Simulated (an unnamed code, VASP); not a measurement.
# HfN: VASP beside the unnamed code

The input INCAR:

```
PREC = Accurate
ENCUT = 520
EDIFF = 1E-7
ISMEAR = 0
SIGMA = 0.15
LREAL = False
LASPH = True
NELM = 80
ALGO = Normal
ISIF = 2
LWAVE = False
LCHARG = False
GGA = CA
NBANDS = 14
```

File KPOINTS:

```
regular mesh
0
Gamma
  18 18 18
```

The input POSCAR:

```
HfN
1.0
    0.0000000000      2.3233347065      2.2339756793
    2.3233347065      0.0000000000      2.2339756793
    2.3233347065      2.3233347065      0.0000000000
Hf N
1 1
Direct
    0.0000000000      0.0000000000      0.0000000000
    0.5000000000      0.5000000000      0.5000000000
```

Input for the unnamed code:

```yaml
crystal:
  lattice:
    - [0.0, 2.3233347065, 2.2339756793]
    - [2.3233347065, 0.0, 2.2339756793]
    - [2.3233347065, 2.3233347065, 0.0]
  atoms:
    - { symbol: Hf, position: [0.0, 0.0, 0.0] }
    - { symbol: "N", position: [0.5, 0.5, 0.5] }
basis:
  ecutwfc: 520.0
kpoints:
  mp_grid: { grid: [18, 18, 18] }
hamiltonian:
  xc: lda
  pseudopotentials: { kind: paw, paw: { folder: soft_1 } }
scf:
  occupations: { method: gaussian, width: 0.15 }
output:
  forces: true
  stress: true
  eigenvalues: true
```

Change from the starting cell: mode 4 frozen in at +0.000 Å, equal normal strain along x and y +0.0400.

Alike in both runs: task single point; functional LDA; k mesh 18 × 18 × 18; occupations gaussian, width 0.15 eV; no spin polarisation.

```csv
,VASP,unnamed code
version,VASP 6.6.1,unnamed code
potentials or method,"VASP PAW LDA potentials, release 64 (Hf_pv, N), cutoff 520 eV","scalar-relativistic, plane waves, PAW"
valence electrons in the cell,15,31
```

The unnamed code gave:

- gap on the k mesh at the Fermi level (eV): none
- pressure (GPa): -19.1
- traceless stress, the component that is largest in VASP (GPa): 10.40

Problem. Which values does VASP return?

Solution. gap on the k mesh at the Fermi level (eV): none; pressure (GPa): -20.3; traceless stress, the component that is largest in VASP (GPa): 10.40.

LDA's correlation is that of Perdew and Zunger in VASP and of Perdew and Wang (1992) in the unnamed code. A gap of «none» marks a metal or a gap that the smearing closes. VASP's potentials hold 15 valence electrons a cell and the unnamed code's 31, so a difference there can come from the potentials and not from the codes.

Neither program's run includes spin-orbit coupling.

How long it took:

- unnamed code: 28 s of wall time on 1 thread of an Arm Neoverse N1, started by `dft run input.yaml --threads 1 --pin off --max-ram 2048MiB --backend cpu --events-out ev --progress --plain --runs-dir out`.

Each time is that of a single run on a shared host, so it is rough. A time includes anything else that the run computed. The unnamed code was a development build.
